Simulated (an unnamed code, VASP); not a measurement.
**One calculation of YAu, two programs**

File POSCAR:

```
YAu
1.0
    1.8729904850     -5.4720176050      0.0000000000
    1.8729904850      5.4720176050      0.0000000000
    0.0000000000      0.0000000000      4.6412266900
Y Au
2 2
Direct
    0.8615461200      0.1384538800      0.7500000000
    0.1384538800      0.8615461200      0.2500000000
    0.5871226200      0.4128773800      0.7500000000
    0.4128773800      0.5871226200      0.2500000000
```

The input INCAR.step1:

```
SYSTEM = YAu
PREC = Accurate
ENCUT = 520
ISMEAR = -5
SIGMA = 0.1
LREAL = .False.
LASPH = .True.
NELM = 60
NBANDS = 30
GGA = PE
ALGO = Normal
EDIFF = 1E-4
LWAVE = .True.
LCHARG = .False.
```

The input INCAR.step2:

```
SYSTEM = YAu
PREC = Accurate
ENCUT = 520
EDIFF = 1E-8
ISMEAR = -5
SIGMA = 0.1
LREAL = .False.
LASPH = .True.
NELM = 60
ALGO = Normal
ISIF = 2
LWAVE = .False.
LCHARG = .False.
METAGGA = R2SCAN
LMIXTAU = .True.
LEFG = .True.
NBANDS = 30
ISTART = 1
```

File KPOINTS:

```
regular mesh
0
Gamma
  9 9 7
  0 0 0
```

Input for the unnamed code:

```yaml
crystal:
  lattice:
    - [1.872990485, -5.472017605, 0.0]
    - [1.872990485, 5.472017605, 0.0]
    - [0.0, 0.0, 4.64122669]
  atoms:
    - { symbol: "Y", position: [0.86154612, 0.13845388, 0.75] }
    - { symbol: "Y", position: [0.13845388, 0.86154612, 0.25] }
    - { symbol: Au, position: [0.58712262, 0.41287738, 0.75] }
    - { symbol: Au, position: [0.41287738, 0.58712262, 0.25] }
kpoints:
  mp_grid: { grid: [9, 9, 7] }
  band_path:
    path:
      - [0.0, 0.0, 0.0]
      - [-0.5, 0.5, 0.0]
      - [-0.2792897847, 0.7207102153, 0.0]
      - [0.2792897847, 0.2792897847, 0.0]
      - [0.0, 0.0, 0.0]
      - [0.0, 0.0, 0.5]
      - [0.2792897847, 0.2792897847, 0.5]
      - [-0.2792897847, 0.7207102153, 0.5]
      - [-0.5, 0.5, 0.5]
    npoints: 8
scf:
  occupations: { method: tetrahedron }
hamiltonian:
  xc: r2scan
  pseudopotentials: { kind: all_electron, datasets: crystal }
output:
  forces: true
  stress: true
  eigenvalues: true
  efg: { contact_densities: true }
```

Alike in both runs: task electric field gradients; functional r2SCAN; k mesh 9 × 9 × 7; occupations tetrahedron; no spin polarisation.

```csv
,VASP,unnamed code
version,VASP 6.6.1,unnamed code
potentials or method,"VASP PAW PBE potentials, release 64 (Y_sv, Au), cutoff 520 eV","all-electron PAW with datasets made for the crystal, scalar-relativistic"
```

```csv
,VASP,unnamed code,unnamed code less VASP
gap on the k mesh at the Fermi level (eV),none,none,-
pressure (GPa),-0.1,0.0,+0.03
"traceless stress, the component that is largest in VASP (GPa)",0.19,0.20,+0.003
rms of the force components (eV/Å),0.013,0.009,-0.0036
```

VASP's potentials were made for PBE, not for r2SCAN. Atom by atom the forces differ by 0.004 eV/Å (rms over components). A gap of «none» marks a metal or a gap that the smearing closes. The unnamed code ran all-electron here, and VASP with PAW potentials. The unnamed code's warnings: tetrahedron derivatives may miss energy slope.

Spin-orbit coupling is off throughout.

Time and hardware:

- unnamed code: 150 s of wall time on 1 thread (processor not recorded), started by `dft run input.yaml --threads 1 --pin off --max-ram 4096MiB --backend cpu --events-out ev --progress --plain --runs-dir out`.

Each run was timed once on a shared host, so it is rough. A run may also have computed things that aren't shown. The unnamed code was a development build.
